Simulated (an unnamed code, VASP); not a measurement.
**Two plane-wave programs on GaSbTeSe2**

File INCAR:

```
  PREC = Accurate
  ENCUT = 600
  EDIFF = 1E-6
  ISMEAR = 0
  SIGMA = 0.1
  LREAL = F
  LASPH = T
  NELM = 100
  ALGO = Normal
  ISIF = 3
  LWAVE = F
  LCHARG = F
  GGA = PE
  IBRION = 2
  NSW = 90
  EDIFFG = -0.04
```

KPOINTS

```
Automatic mesh
0
Gamma
  6 6 2
```

POSCAR

```
GaSbTeSe2
1.0
    4.2975268900      0.0000000000      0.0000000000
   -2.1487634500      3.7217674600      0.0000000000
    0.0000000000      0.0000000000      8.8473135700
Ga Sb Te Se
1 1 1 2
Direct
    0.6666666700      0.3333333300      0.5000000000
    0.6666666700      0.3333333300      0.0000000000
    0.3333333300      0.6666666700      0.0000000000
    0.6666666700      0.3333333300      0.7000811600
    0.6666666700      0.3333333300      0.2999188400
```

Input for the unnamed code:

```yaml
crystal:
  lattice:
    - [4.29752689, 0.0, 0.0]
    - [-2.14876345, 3.72176746, 0.0]
    - [0.0, 0.0, 8.84731357]
  atoms:
    - { symbol: Ga, position: [0.66666667, 0.33333333, 0.5] }
    - { symbol: Sb, position: [0.66666667, 0.33333333, 0.0] }
    - { symbol: Te, position: [0.33333333, 0.66666667, 0.0] }
    - { symbol: Se, position: [0.66666667, 0.33333333, 0.70008116] }
    - { symbol: Se, position: [0.66666667, 0.33333333, 0.29991884] }
basis:
  ecutwfc: 420
kpoints:
  mp_grid: { grid: [6, 6, 2] }
hamiltonian:
  xc: pbe
scf:
  occupations: { method: gaussian, width: 0.1 }
  lower_state_search: "off"
output:
  forces: true
  stress: true
  eigenvalues: true
relax:
  adjacent_minimum: "off"
  f_tol: 0.04
  max_steps: 70
  cell: { stress_tol: 0.4 }
```

Alike in both runs: task relaxation of cell and atoms; functional PBE; k mesh 6 × 6 × 2; occupations gaussian, width 0.1 eV; no spin polarisation.

```csv
,VASP,unnamed code
version,VASP 6.6.1,unnamed code
potentials or method,"VASP PAW PBE potentials, release 64 (Ga_d, Sb, Te, Se), cutoff 600 eV","scalar-relativistic, plane waves, PAW"
valence electrons in the cell,36,76
```

VASP gave:

```
gap on the k mesh at the Fermi level, each at its own relaxed structure (eV) : none
relaxed volume (Å³/atom)                                                     : 47.04
relaxed cell length with the largest relative difference (Å)                 : 5.157
```

Question: What did the unnamed code give for the same quantities?

Answer: gap on the k mesh at the Fermi level, each at its own relaxed structure (eV): none; relaxed volume (Å³/atom): 47.68; relaxed cell length with the largest relative difference (Å): 5.191.

A gap of «none» marks a metal or a gap that the smearing closes. VASP's potentials hold 36 valence electrons a cell and the unnamed code's 76, so a difference there can come from the potentials and not from the codes.

Spin-orbit coupling is off throughout. Noted on VASP's run: the volume moved by over 15 %.

Time and hardware:

- unnamed code: 74 s of wall time on 1 thread of an Intel Xeon 6975P-C (Granite Rapids), started by `dft run input.yaml --threads 1 --pin off --max-ram 2560MiB --backend cpu --events-out ev --progress --plain --runs-dir out`.

Each run was timed once on a shared host, so it is rough. The unnamed code's time covers its whole relaxation, of 11 steps. The unnamed code was a development build.
